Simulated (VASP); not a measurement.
# Si2Ge2H in VASP: single point with PBE+D3(BJ)

Aim: the single point of Si2Ge2H with PBE+D3(BJ).

Everything below comes from runs of VASP 6.6.1. Logs are shortened: lines on timing, memory, paths and dates and some standing lists are left out, and cuts for length are marked.

## Step 1: The cell of the first run

The cell holds a slab with vacuum, 10 atoms: a = 7.841 Å, b = 7.841 Å, c = 18.588 Å, α = 90.00°, β = 90.00°, γ = 120.00°.

## Step 2: Single point, PBE+D3(BJ)

INCAR reads:

```
SYSTEM = Si2Ge2H
PREC = Accurate
ENCUT = 410
EDIFF = 1E-6
ISMEAR = 0
SIGMA = 0.1
LREAL = .False.
LASPH = .True.
NELM = 120
ALGO = Normal
ISIF = 2
LWAVE = .False.
LCHARG = .True.
LDIPOL = .True.
IDIPOL = 3
DIPOL = 0.5 0.5 0.273
GGA = PE
IVDW = 12
LELF = .True.
LVHAR = .True.
LVACPOTAV = .True.
NBANDS = 48
GGA_COMPAT = .False.
NELMDL = -8
```

KPOINTS reads:

```
Automatic mesh
0
Gamma
  6 6 1
  0 0 0
```

POSCAR reads:

```
Si2Ge2H
1.0
    7.8413034533     -0.0000000001      0.0000000000
   -3.9206517266      6.7907679894      0.0000000000
    0.0000000000      0.0000000000     18.5880094219
Si Ge H
4 4 2
Direct
    0.1666666667      0.3333333333      0.2468262910
    0.1666666667      0.8333333333      0.2468262910
    0.6666666667      0.3333333333      0.2468262910
    0.6666666667      0.8333333333      0.2468262910
    0.3333333333      0.1666666667      0.2151924883
    0.3333333333      0.6666666667      0.2151924883
    0.8333333333      0.1666666667      0.2151924883
    0.8333333333      0.6666666667      0.2151924883
    0.0913603093      0.3333333333      0.4404995304
    0.2419730240      0.3333333333      0.4404995304
```

Potentials or basis: VASP PAW PBE potentials, release 64 (Si, Ge_d, H).

Started as:

```bash
$ cat potpaw_PBE.64/Si/POTCAR potpaw_PBE.64/Ge_d/POTCAR potpaw_PBE.64/H/POTCAR > POTCAR
$ mpirun -np 1 vasp_std > vasp.out
```

OUTCAR:

```text
SYSTEM = Si2Ge2H
   PREC = Accurate
   ENCUT = 410
   EDIFF = 1E-6
   ISMEAR = 0
   LREAL = .False.
   LASPH = .True.
   NELM = 120
   ISIF = 2
   GGA = PE
   IVDW = 12
   NELMDL = -8
 IVDW          = 12

 ion  position               nearest neighbor table
   1  0.167  0.333  0.247-   5 2.34   7 2.34   6 2.34
   2  0.167  0.833  0.247-   6 2.34   8 2.34   5 2.34
   3  0.667  0.333  0.247-   7 2.34   5 2.34   8 2.34
   4  0.667  0.833  0.247-   8 2.34   6 2.34   7 2.34
   5  0.333  0.167  0.215-   1 2.34   3 2.34   2 2.34
   6  0.333  0.667  0.215-   2 2.34   4 2.34   1 2.34
   7  0.833  0.167  0.215-   3 2.34   1 2.34   4 2.34
   8  0.833  0.667  0.215-   4 2.34   2 2.34   3 2.34
   9  0.091  0.333  0.440-
  10  0.242  0.333  0.440-

  LATTYP: Found a hexagonal cell.
 ALAT       =     7.8413034533
 C/A-ratio  =     2.3705254531

  Lattice vectors:

 A1 = (   7.8413034533,  -0.0000000001,   0.0000000000)
 A2 = (  -3.9206517266,   6.7907679894,   0.0000000000)
 A3 = (   0.0000000000,   0.0000000000,  18.5880094219)

Analysis of symmetry for initial positions (statically):
=====================================================================
 Subroutine PRICEL returns:
 Original cell was already a primitive cell.

 Routine SETGRP: Setting up the symmetry group for a
 hexagonal supercell.

 Subroutine GETGRP returns: Found  2 space group operations
 (whereof  2 operations were pure point group operations)
 out of a pool of 24 trial point group operations.

The static configuration has the point symmetry C_1h.

Analysis of symmetry for dynamics (positions and initial velocities):
=====================================================================
 Subroutine PRICEL returns:
 Original cell was already a primitive cell.

 Routine SETGRP: Setting up the symmetry group for a
 hexagonal supercell.

 Subroutine GETGRP returns: Found  2 space group operations
 (whereof  2 operations were pure point group operations)
 out of a pool of 24 trial point group operations.

The dynamic configuration has the point symmetry C_1h.

 Subroutine INISYM returns: Found  2 space group operations
 (whereof  2 operations are pure point group operations),
 and found     1 'primitive' translations

----------------------------------------------------------------------------------------

                                     Primitive cell

  volume of cell :     989.7831

  direct lattice vectors                    reciprocal lattice vectors
     7.841303453 -0.000000000  0.000000000     0.127529818  0.073629375  0.000000000
    -3.920651727  6.790767989  0.000000000     0.000000000  0.147258749  0.000000000
     0.000000000  0.000000000 18.588009422     0.000000000  0.000000000  0.053798122

  length of vectors
     7.841303453  7.841303453 18.588009422     0.147258749  0.147258749  0.053798122

  position of ions in fractional coordinates (direct lattice)
     0.166666667  0.333333333  0.246826291
     0.166666667  0.833333333  0.246826291
     0.666666667  0.333333333  0.246826291
     0.666666667  0.833333333  0.246826291
     0.333333333  0.166666667  0.215192488
     0.333333333  0.666666667  0.215192488
     0.833333333  0.166666667  0.215192488
     0.833333333  0.666666667  0.215192488
     0.091360309  0.333333333  0.440499530
     0.241973024  0.333333333  0.440499530

  ion indices of the primitive-cell ions
   primitive index   ion index
                 1           1
                 2           2
                 3           3
                 4           4
                 5           5
                 6           6
                 7           7
                 8           8
                 9           9
                10          10

----------------------------------------------------------------------------------------

 KPOINTS: Automatic mesh

Automatic generation of k-mesh.
 Grid dimensions read from file:
 generate k-points for:    6    6    1

 Generating k-lattice:

  Cartesian coordinates                     Fractional coordinates (reciprocal lattice)
     0.021254970  0.012271562  0.000000000     0.166666667 -0.000000000  0.000000000
     0.000000000  0.024543125  0.000000000    -0.000000000  0.166666667  0.000000000
     0.000000000  0.000000000  0.053798122     0.000000000  0.000000000  1.000000000

  Length of vectors
     0.024543125  0.024543125  0.053798122

  Shift w.r.t. Gamma in fractional coordinates (k-lattice)
     0.000000000  0.000000000  0.000000000

 Subroutine IBZKPT returns following result:
 ===========================================

 Found     13 irreducible k-points:

 Following reciprocal coordinates:
            Coordinates               Weight
  0.000000  0.000000  0.000000      1.000000
  0.166667  0.000000  0.000000      4.000000
 -0.000000  0.166667  0.000000      2.000000
  0.333333 -0.000000  0.000000      4.000000
 -0.000000  0.333333  0.000000      2.000000
  0.500000  0.000000  0.000000      2.000000
  0.000000  0.500000  0.000000      1.000000
  0.166667  0.166667  0.000000      4.000000
 -0.333333  0.166667  0.000000      2.000000
  0.333333  0.166667  0.000000      4.000000
 -0.166667  0.500000  0.000000      4.000000
  0.500000  0.333333  0.000000      4.000000
  0.333333  0.333333  0.000000      2.000000
   k-points           NKPTS =     13   k-points in BZ     NKDIM =     13   number of bands    NBANDS=     48
   number of dos      NEDOS =    301   number of ions     NIONS =     10
   total plane-waves  NPLWV = 367416
   dimension x,y,z NGX =    54 NGY =   54 NGZ =  126
   dimension x,y,z NGXF=   108 NGYF=  108 NGZF=  252
   ions per type =               4   4   2
   NGX,Y,Z   is equivalent  to a cutoff of  11.45, 11.45, 11.27 a.u.
   NGXF,Y,Z  is equivalent  to a cutoff of  22.90, 22.90, 22.54 a.u.
 SYSTEM =  Si2Ge2H
   PREC   = accura    normal or accurate (medium, high low for compatibility)
   ISTART =      0    job   : 0-new  1-cont  2-samecut
   ICHARG =      2    charge: 1-file 2-atom 10-const
   ISPIN  =      1    spin polarized calculation?
   LNONCOLLINEAR =      F non collinear calculations
   LSORBIT =      F    spin-orbit coupling
   LASPH  =      T    aspherical Exc in radial PAW
   ENCUT  =  410.0 eV  30.13 Ry    5.49 a.u.  12.95 12.95 30.69*2*pi/ulx,y,z
   NELM   =    120;   NELMIN=  2; NELMDL= -8     # of ELM steps
   EDIFF  = 0.1E-05   stopping-criterion for ELM
   LREAL  =      F    real-space projection
   EDIFFG = 0.1E-04   stopping-criterion for IOM
   NSW    =      0    number of steps for IOM
   IBRION =     -1    ionic relax: 0-MD 1-quasi-New 2-CG
   NFREE  =      0    steps in history (QN), initial steepest desc. (CG)
   ISIF   =      2    stress and relaxation
   ISYM   =      2    0-nonsym 1-usesym 2-fastsym
   POTIM  = 0.5000    time-step for ionic-motion
   TEBEG  =    0.0;   TEEND  =   0.0 temperature during run
   PSTRESS=    0.0 pullay stress
   NELECT =      74.0000    total number of electrons
   NUPDOWN=      -1.0000    fix difference up-down
   EMIN   =  10.00;   EMAX   =-10.00  energy-range for DOS
   EFERMI =   0.00;   METHOD = LEGACY
   ISMEAR =     0;   SIGMA  =   0.10  broadening in eV -4-tet -1-fermi 0-gaus
   EFERMI_NEDOS =   21; number of points for ismear=-14 and -15
   IALGO  =     38    algorithm
   IMIX   =      4    mixing-type and parameters
     AMIX     =   0.40;   BMIX     =  1.00
     AMIX_MAG =   1.60;   BMIX_MAG =  1.00
  volume/ion in A,a.u.               =      98.98       667.94
  Fermi-wavevector in a.u.,A,eV,Ry     =   0.689666  1.303279  6.471461  0.475639
  Thomas-Fermi vector in A             =   1.770815
   LORBIT       =      0    0 simple, 1 ext, 2 COOP (PROOUT), +10 PAW based schemes
   GGA     = PE    functional components
   LHFCALC =     F    Hartree Fock is set to
   AEXX    =    0.0000 exact exchange contribution
   IVDW    =    12    specifies the selected vdW correction
   LEPSILON=     F    determine dielectric tensor
   LRPA    =     F    only Hartree local field effects (RPA)
 non-spin polarized calculation
 Gauss-broadening in eV      SIGMA  =   0.10
  energy-cutoff  :      410.00
  volume of cell :      989.78
 maximum number of plane-waves:     18717
 NGX is ok and might be reduce to    54
   NGX = 25   NGY = 25   NGZ = 61

 dipolmoment           0.000000      0.000000     -0.008572 electrons x Angstroem

 number of electron      73.9999921 magnetization

 dipolmoment           0.000000      0.000000      0.022466 electrons x Angstroem

 Free energy of the ion-electron system (eV)
  ---------------------------------------------------
  ext. energy  EPLUGINS =         0.00000000
  ---------------------------------------------------
  free energy    TOTEN  =       -40.35673172 eV

  energy without entropy =      -40.35047946  energy(sigma->0) =      -40.35360559

 E-fermi :  -2.7819     XC(G=0):  -2.6333

 val. band max:       -2.7869947356   @ k =   0.3333   0.3333   0.0000
 cond. band min:      -2.7767223295   @ k =   0.3333   0.3333   0.0000
 fundamental gap:      0.0102724061
 Fermi energy:        -2.7818585326

 k-point     1 :       0.0000    0.0000    0.0000
  band No.  band energies     occupation
      1     -27.1771      2.00000
      2     -27.1717      2.00000
      3     -27.1697      2.00000
      4     -27.1690      2.00000
      5     -27.1501      2.00000
      6     -27.1500      2.00000
[... 40 lines left out ...]
     47       0.7438      0.00000
     48       0.7446      0.00000

 k-point     2 :       0.1667    0.0000    0.0000
  band No.  band energies     occupation
      1     -27.1767      2.00000
      2     -27.1717      2.00000
      3     -27.1699      2.00000
      4     -27.1690      2.00000
      5     -27.1500      2.00000
      6     -27.1498      2.00000
[... 40 lines left out ...]
     47       0.7300      0.00000
     48       1.0478      0.00000

 k-point     3 :      -0.0000    0.1667    0.0000
  band No.  band energies     occupation
      1     -27.1767      2.00000
      2     -27.1718      2.00000
      3     -27.1696      2.00000
      4     -27.1692      2.00000
      5     -27.1499      2.00000
      6     -27.1499      2.00000
[... 40 lines left out ...]
     47       0.7279      0.00000
     48       1.0482      0.00000

 k-point     4 :       0.3333   -0.0000    0.0000
  band No.  band energies     occupation
      1     -27.1758      2.00000
      2     -27.1720      2.00000
      3     -27.1703      2.00000
      4     -27.1689      2.00000
      5     -27.1499      2.00000
      6     -27.1494      2.00000
[... 397 lines left out ...]
     47       1.6103      0.00000
     48       1.6650      0.00000

 k-point    12 :       0.5000    0.3333    0.0000
  band No.  band energies     occupation
      1     -27.1752      2.00000
      2     -27.1720      2.00000
      3     -27.1709      2.00000
      4     -27.1687      2.00000
      5     -27.1497      2.00000
      6     -27.1493      2.00000
[... 40 lines left out ...]
     47       1.6248      0.00000
     48       1.7351      0.00000

 k-point    13 :       0.3333    0.3333    0.0000
  band No.  band energies     occupation
      1     -27.1748      2.00000
      2     -27.1720      2.00000
      3     -27.1714      2.00000
      4     -27.1686      2.00000
      5     -27.1496      2.00000
      6     -27.1492      2.00000
[... 40 lines left out ...]
     47       1.0635      0.00000
     48       1.0986      0.00000

------------------------ aborting loop because EDIFF is reached ----------------------------------------

 Edisp (eV)   -1.44113

 E8    (eV) :    -0.6502

  FORCE on cell =-STRESS in cart. coord.  units (eV):
  Direction    XX          YY          ZZ          XY          YZ          ZX
  --------------------------------------------------------------------------------------
  -------------------------------------------------------------------------------------
  Total      -5.98186    -0.46967    -0.44400     0.00000    -0.00971    -0.00000
  in kB      -9.68293    -0.76027    -0.71871     0.00000    -0.01571    -0.00000
  external pressure =       -3.72 kB  Pullay stress =        0.00 kB

 VOLUME and BASIS-vectors are now :
 -----------------------------------------------------------------------------
  energy-cutoff  :      410.00
  volume of cell :      989.78
      direct lattice vectors                 reciprocal lattice vectors
     7.841303453 -0.000000000  0.000000000     0.127529818  0.073629375  0.000000000
    -3.920651727  6.790767989  0.000000000     0.000000000  0.147258749  0.000000000
     0.000000000  0.000000000 18.588009422     0.000000000  0.000000000  0.053798122

 POSITION                                       TOTAL-FORCE (eV/Angst)
 -----------------------------------------------------------------------------------
      0.00000      2.26359      4.58801         0.000000      0.000994     -0.001143
     -1.96033      5.65897      4.58801         0.001917     -0.000077     -0.000134
      3.92065      2.26359      4.58801        -0.000000     -0.001327      0.001527
      1.96033      5.65897      4.58801        -0.001917     -0.000077     -0.000134
      1.96033      1.13179      4.00000        -0.006146      0.003040      0.006225
     -0.00000      4.52718      4.00000        -0.000000     -0.004929      0.005086
      5.88098      1.13179      4.00000         0.006146      0.003040      0.006225
      3.92065      4.52718      4.00000         0.000000      0.001587      0.011955
     -0.59050      2.26359      8.18801         4.663689     -0.001125     -0.014804
      0.59050      2.26359      8.18801        -4.663689     -0.001125     -0.014804
 -----------------------------------------------------------------------------------
    total drift:                               -0.000000      0.000011     -0.000404

  FREE ENERGIE OF THE ION-ELECTRON SYSTEM (eV)
  ---------------------------------------------------
  free  energy   TOTEN  =       -41.7978663984 eV

  energy  without entropy=      -41.7916141409  energy(sigma->0) =      -41.79474027

 vacuum level on the upper side and lower side of the slab         1.781         1.704
```

It took 22 min on 1 thread of AMD EPYC 7R43 (Zen 3), shared host; peak memory 0.91 GiB.

Results:

```yaml
Free_energy: -41.7979 eV
Largest_force: 4.664 eV/Å
Band_gap_on_the_k_mesh: 0.01 eV, direct
Dispersion_energy_per_atom: -0.144 eV
```

Forces on the atoms (eV/Å):
```
Si   0.000  0.001 -0.001
Si   0.002  0.000  0.000
Si   0.000 -0.001  0.002
Si  -0.002  0.000  0.000
Ge  -0.006  0.003  0.006
Ge   0.000 -0.005  0.005
Ge   0.006  0.003  0.006
Ge   0.000  0.002  0.012
H    4.664 -0.001 -0.015
H   -4.664 -0.001 -0.015
```
